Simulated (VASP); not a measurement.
# EuMn (Pm-3m) in VASP: notebook, part 2 of 3

VASP 6.6.1. Earlier steps stand in the parts before.

### Step 3. Single point, PBEsol, collinear spin, ferrimagnetic start (volume scaled by 1.020)

INCAR reads:

```
SYSTEM = EuMn
PREC = Accurate
ENCUT = 520
EDIFF = 1E-6
ISMEAR = 0
SIGMA = 0.05
LREAL = .FALSE.
LASPH = .TRUE.
NELM = 150
ALGO = Normal
ISIF = 2
LWAVE = .FALSE.
LCHARG = .TRUE.
ISPIN = 2
MAGMOM = 7.4 -3.89
LORBIT = 11
LMAXMIX = 6
GGA = PS
LELF = .TRUE.
LVHAR = .TRUE.
NBANDS = 26
```

KPOINTS reads:

```
regular mesh
0
G
  8 8 8
  0 0 0
```

POSCAR reads:

```
EuMn
1.0
    3.5419504273      0.0000000000      0.0000000000
    0.0000000000      3.5419504273      0.0000000000
    0.0000000000      0.0000000000      3.5419504273
Eu Mn
1 1
Direct
    0.0000000000      0.0000000000      0.0000000000
    0.5000000000      0.5000000000      0.5000000000
```

Potentials or basis: VASP PAW PBE potentials, release 64 (Eu, Mn_pv).

On the command line:

```bash
$ cat potpaw_PBE.64/Eu/POTCAR potpaw_PBE.64/Mn_pv/POTCAR > POTCAR
$ mpirun -np 1 vasp_std > vasp.out
```

OUTCAR:

```text
SYSTEM = EuMn
   PREC = Accurate
   ENCUT = 520
   EDIFF = 1E-6
   ISMEAR = 0
   LREAL = .FALSE.
   LASPH = .TRUE.
   NELM = 150
   ISIF = 2
   ISPIN = 2
   LORBIT = 11
   GGA = PS

 ion  position               nearest neighbor table
   1  0.000  0.000  0.000-   2 3.07   2 3.07   2 3.07   2 3.07   2 3.07   2 3.07   2 3.07   2 3.07

   2  0.500  0.500  0.500-   1 3.07   1 3.07   1 3.07   1 3.07   1 3.07   1 3.07   1 3.07   1 3.07

  LATTYP: Found a simple cubic cell.
 ALAT       =     3.5419504273

  Lattice vectors:

 A1 = (   3.5419504273,   0.0000000000,   0.0000000000)
 A2 = (   0.0000000000,   3.5419504273,   0.0000000000)
 A3 = (   0.0000000000,   0.0000000000,   3.5419504273)

Analysis of symmetry for initial positions (statically):
=====================================================================
 Subroutine PRICEL returns:
 Original cell was already a primitive cell.

 Routine SETGRP: Setting up the symmetry group for a
 simple cubic supercell.

 Subroutine GETGRP returns: Found 48 space group operations
 (whereof 48 operations were pure point group operations)
 out of a pool of 48 trial point group operations.

The static configuration has the point symmetry O_h .

Analysis of symmetry for dynamics (positions and initial velocities):
=====================================================================
 Subroutine PRICEL returns:
 Original cell was already a primitive cell.

 Routine SETGRP: Setting up the symmetry group for a
 simple cubic supercell.

 Subroutine GETGRP returns: Found 48 space group operations
 (whereof 48 operations were pure point group operations)
 out of a pool of 48 trial point group operations.

The dynamic configuration has the point symmetry O_h .

Analysis of structural, dynamic, and magnetic symmetry:
=====================================================================
 Subroutine PRICEL returns:
 Original cell was already a primitive cell.

 Routine SETGRP: Setting up the symmetry group for a
 simple cubic supercell.

 Subroutine GETGRP returns: Found 48 space group operations
 (whereof 48 operations were pure point group operations)
 out of a pool of 48 trial point group operations.

The overall configuration has the point symmetry O_h .

 Subroutine INISYM returns: Found 48 space group operations
 (whereof 48 operations are pure point group operations),
 and found     1 'primitive' translations

----------------------------------------------------------------------------------------

                                     Primitive cell

  volume of cell :      44.4352

  direct lattice vectors                    reciprocal lattice vectors
     3.541950427  0.000000000  0.000000000     0.282330321  0.000000000  0.000000000
     0.000000000  3.541950427  0.000000000     0.000000000  0.282330321  0.000000000
     0.000000000  0.000000000  3.541950427     0.000000000  0.000000000  0.282330321

  length of vectors
     3.541950427  3.541950427  3.541950427     0.282330321  0.282330321  0.282330321

  position of ions in fractional coordinates (direct lattice)
[... 71 lines left out ...]
   ISTART =      0    job   : 0-new  1-cont  2-samecut
   ICHARG =      2    charge: 1-file 2-atom 10-const
   ISPIN  =      2    spin polarized calculation?
   LNONCOLLINEAR =      F non collinear calculations
   LSORBIT =      F    spin-orbit coupling
   LASPH  =      T    aspherical Exc in radial PAW
   ENCUT  =  520.0 eV  38.22 Ry    6.18 a.u.   6.59  6.59  6.59*2*pi/ulx,y,z
   NELM   =    150;   NELMIN=  2; NELMDL= -5     # of ELM steps
   EDIFF  = 0.1E-05   stopping-criterion for ELM
   LREAL  =      F    real-space projection
   EDIFFG = 0.1E-04   stopping-criterion for IOM
   NSW    =      0    number of steps for IOM
   IBRION =     -1    ionic relax: 0-MD 1-quasi-New 2-CG
   NFREE  =      0    steps in history (QN), initial steepest desc. (CG)
   ISIF   =      2    stress and relaxation
   ISYM   =      2    0-nonsym 1-usesym 2-fastsym
   POTIM  = 0.5000    time-step for ionic-motion
   TEBEG  =    0.0;   TEEND  =   0.0 temperature during run
   PSTRESS=    0.0 pullay stress
   NELECT =      30.0000    total number of electrons
   NUPDOWN=      -1.0000    fix difference up-down
   EMIN   =  10.00;   EMAX   =-10.00  energy-range for DOS
   EFERMI =   0.00;   METHOD = LEGACY
   ISMEAR =     0;   SIGMA  =   0.05  broadening in eV -4-tet -1-fermi 0-gaus
   EFERMI_NEDOS =   21; number of points for ismear=-14 and -15
   IALGO  =     38    algorithm
   IMIX   =      4    mixing-type and parameters
     AMIX     =   0.40;   BMIX     =  1.00
     AMIX_MAG =   1.60;   BMIX_MAG =  1.00
  volume/ion in A,a.u.               =      22.22       149.93
  Fermi-wavevector in a.u.,A,eV,Ry     =   1.436171  2.713969 28.063195  2.062587
  Thomas-Fermi vector in A             =   2.555389
   LORBIT       =     11    0 simple, 1 ext, 2 COOP (PROOUT), +10 PAW based schemes
   GGA     = PS    functional components
   LHFCALC =     F    Hartree Fock is set to
   AEXX    =    0.0000 exact exchange contribution
   IVDW    =     0    specifies the selected vdW correction
   LEPSILON=     F    determine dielectric tensor
   LRPA    =     F    only Hartree local field effects (RPA)
 spin polarized calculation
 Gauss-broadening in eV      SIGMA  =   0.05
  energy-cutoff  :      520.00
  volume of cell :       44.44
 maximum number of plane-waves:      1222
 NGX is ok and might be reduce to    28
   NGX = 13   NGY = 13   NGZ = 13

 number of electron      30.0000028 magnetization       3.5569319

 Free energy of the ion-electron system (eV)
  ---------------------------------------------------
  ext. energy  EPLUGINS =         0.00000000
  ---------------------------------------------------
  free energy    TOTEN  =       -20.63600709 eV

  energy without entropy =      -20.63455327  energy(sigma->0) =      -20.63528018

 E-fermi :   4.5752     XC(G=0): -11.1209

 val. band max:        4.5243666624   @ k =   0.5000   0.3750   0.1250
 cond. band min:       4.6152740074   @ k =   0.5000   0.3750   0.0000
 fundamental gap:      0.0909073450
 Fermi energy:         4.5752307325

 spin component 1

 k-point     1 :       0.0000    0.0000    0.0000
  band No.  band energies     occupation
      1     -41.3299      1.00000
      2     -41.3299      1.00000
      3     -41.3299      1.00000
      4     -36.6213      1.00000
      5     -15.0936      1.00000
      6     -15.0936      1.00000
[... 685 lines left out ...]
     25      10.0436      0.00000
     26      12.1076      0.00000

 [... further k-points ...]

 spin component 2

 k-point     1 :       0.0000    0.0000    0.0000
  band No.  band energies     occupation
      1     -44.9705      1.00000
      2     -44.9705      1.00000
      3     -44.9705      1.00000
      4     -33.5954      1.00000
      5     -12.7985      1.00000
      6     -12.7985      1.00000
[... 685 lines left out ...]
     25      10.3800      0.00000
     26      13.4807      0.00000

 [... further k-points ...]

------------------------ aborting loop because EDIFF is reached ----------------------------------------

  FORCE on cell =-STRESS in cart. coord.  units (eV):
  Direction    XX          YY          ZZ          XY          YZ          ZX
  --------------------------------------------------------------------------------------
  -------------------------------------------------------------------------------------
  Total       -0.2433595     -0.2433595     -0.2433595      0.0000000      0.0000000     -0.0000000
  in kB       -8.7746818     -8.7746818     -8.7746818      0.0000000      0.0000000     -0.0000000
  external PRESSURE =      -8.7746818 kB  Pullay stress =       0.0000000 kB

 VOLUME and BASIS-vectors are now :
 -----------------------------------------------------------------------------
  energy-cutoff  :      520.00
  volume of cell :       44.44
      direct lattice vectors                 reciprocal lattice vectors
     3.541950427  0.000000000  0.000000000     0.282330321  0.000000000  0.000000000
     0.000000000  3.541950427  0.000000000     0.000000000  0.282330321  0.000000000
     0.000000000  0.000000000  3.541950427     0.000000000  0.000000000  0.282330321

 POSITION                                       TOTAL-FORCE (eV/Angst)
 -----------------------------------------------------------------------------------
      0.00000      0.00000      0.00000         0.000000      0.000000      0.000000
      1.77098      1.77098      1.77098         0.000000      0.000000      0.000000
 -----------------------------------------------------------------------------------
    total drift:                                0.000000      0.000000      0.000000

  FREE ENERGIE OF THE ION-ELECTRON SYSTEM (eV)
  ---------------------------------------------------
  free  energy   TOTEN  =       -20.6360070919 eV

  energy  without entropy=      -20.6345532703  energy(sigma->0) =      -20.63528018

 total charge

# of ion       s       p       d       f       tot
--------------------------------------------------
    1        2.084   5.665   0.567   6.465  14.782
    2        0.394   6.130   4.991   0.000  11.515
--------------------------------------------------
tot          2.478  11.795   5.559   6.465  26.297

 magnetization (x)

# of ion       s       p       d       f       tot
--------------------------------------------------
    1        0.017  -0.091   0.239   6.426   6.591
    2       -0.053   0.027  -3.464   0.000  -3.489
--------------------------------------------------
tot         -0.036  -0.063  -3.225   6.426   3.102
```

stdout:

```text
POSCAR found type information on POSCAR EuMn
 POSCAR found :  2 types and       2 ions
 scaLAPACK will be used
 -----------------------------------------------------------------------------
|                                                                             |
|                                                                             |
|     You enforced a specific xc type in the INCAR file but a different       |
|     I HOPE YOU KNOW WHAT YOU ARE DOING!                                     |
|                                                                             |
 -----------------------------------------------------------------------------

 LDA part: xc-table for (Slater+PW92), standard interpolation
 POSCAR, INCAR and KPOINTS ok, starting setup
 FFT: planning ... GRIDC
 FFT: planning ... GRID_SOFT
 FFT: planning ... GRID
 WAVECAR not read
 entering main loop
```

It took 2.2 min on 1 thread of Intel Xeon Platinum 8259CL at 2.50GHz (Skylake/Cascade Lake), shared host; peak memory 0.23 GiB.

Results:

```yaml
Free_energy: -20.6360 eV
Pressure: -0.9 GPa
Net_moment: 3.56 μB per cell
Site_moments: Eu +6.59; Mn -3.49 μB
Valence_electrons_inside_the_program's_atomic_spheres: Eu 14.78; Mn 11.52
```

Caveat: the PAW data sets were made with another functional, which shifts forces and pressure a little; spin-orbit coupling is left out, which moves the levels of the heavy elements; without U or exact exchange the f levels are misplaced, which can close gaps and shift moments and volumes. The state reached can hang on the start; a lower one may exist.

[end of part 2 of 3]
